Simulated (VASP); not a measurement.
Write the native input for VASP 6.6.1 that does the following.

- Task: single point
- Functional: PBE
- Potentials or basis: VASP PAW PBE potentials, release 64 (Li_sv, Cu)
- Cutoff: 520 eV
- k mesh: 14 × 14 × 14
- Occupations: fermi-dirac, width 0.05 eV
- Spin: no spin polarisation
- Dipole correction: no
- k mesh for the DOS: 21 × 21 × 21
- Occupations for the DOS: tetrahedron
- Further INCAR settings: ALGO = Normal; EDIFF = 1e-07; NBANDS = 14

Crystal: LiCu (rocksalt type).

```xyz
2
Lattice="0.0000 2.4584 2.4584 2.4584 0.0000 2.4584 2.4584 2.4584 0.0000" Properties=species:S:1:pos:R:3 pbc="T T T"
Li    0.0000    0.0000    0.0000
Cu    2.4584    2.4584    2.4584
```

One way to write it, as run:

POSCAR

```
LiCu
1.0
    0.0000000000      2.4583657239      2.4583657239
    2.4583657239      0.0000000000      2.4583657239
    2.4583657239      2.4583657239      0.0000000000
Li Cu
1 1
Direct
    0.0000000000      0.0000000000      0.0000000000
    0.5000000000      0.5000000000      0.5000000000
```

INCAR.step1

```
SYSTEM = LiCu
PREC     = Accurate       ! precision mode
ENCUT    = 520            ! plane-wave cutoff, eV
EDIFF    = 1E-7           ! SCF threshold, eV
ISMEAR   = -1             ! smearing method
SIGMA    = 0.05           ! smearing width, eV
LREAL    = .FALSE.        ! projectors in reciprocal space
LASPH    = .TRUE.         ! aspherical terms in the spheres
NELM     = 80             ! most SCF steps
ALGO     = Normal         ! electronic algorithm
ISIF     = 2              ! what is computed and relaxed
LWAVE    = .FALSE.        ! write WAVECAR
LCHARG   = .TRUE.         ! write CHGCAR
LMAXMIX  = 4              ! l up to which the mixer works
GGA      = PE             ! functional
NBANDS   = 14             ! bands
```

KPOINTS.step1

```
Automatic mesh
0
G
  14 14 14
  0 0 0
```

INCAR.step2

```
SYSTEM = LiCu
PREC     = Accurate       ! precision mode
ENCUT    = 520            ! plane-wave cutoff, eV
EDIFF    = 1E-7           ! SCF threshold, eV
ISMEAR   = -5             ! smearing method
SIGMA    = 0.05           ! smearing width, eV
LREAL    = .FALSE.        ! projectors in reciprocal space
LASPH    = .TRUE.         ! aspherical terms in the spheres
NELM     = 80             ! most SCF steps
ALGO     = Normal         ! electronic algorithm
ISIF     = 2              ! what is computed and relaxed
LWAVE    = .FALSE.        ! write WAVECAR
LCHARG   = .FALSE.        ! write CHGCAR
LMAXMIX  = 4              ! l up to which the mixer works
GGA      = PE             ! functional
LORBIT   = 11             ! projections on sites
NBANDS   = 14             ! bands
NEDOS    = 2001           ! points of the DOS
ICHARG   = 11             ! starting density
```

KPOINTS.step2

```
Automatic mesh
0
G
  21 21 21
  0 0 0
```

Potentials or basis: VASP PAW PBE potentials, release 64 (Li_sv, Cu).

Launch:

```console
$ cat potpaw_PBE.64/Li_sv/POTCAR potpaw_PBE.64/Cu/POTCAR > POTCAR
$ cp INCAR.step1 INCAR
$ cp KPOINTS.step1 KPOINTS
$ mpirun -np 1 vasp_std > vasp.out
$ cp INCAR.step2 INCAR
$ cp KPOINTS.step2 KPOINTS
$ mpirun -np 1 vasp_std > vasp.out
```

It gave:

The valence electrons inside the program's atomic spheres are Li 2.11; Cu 9.88.

Run time: 3.7 min on 1 thread of Oxide Virtual Turin-like Processor (shared host), peak memory 0.2 GiB.
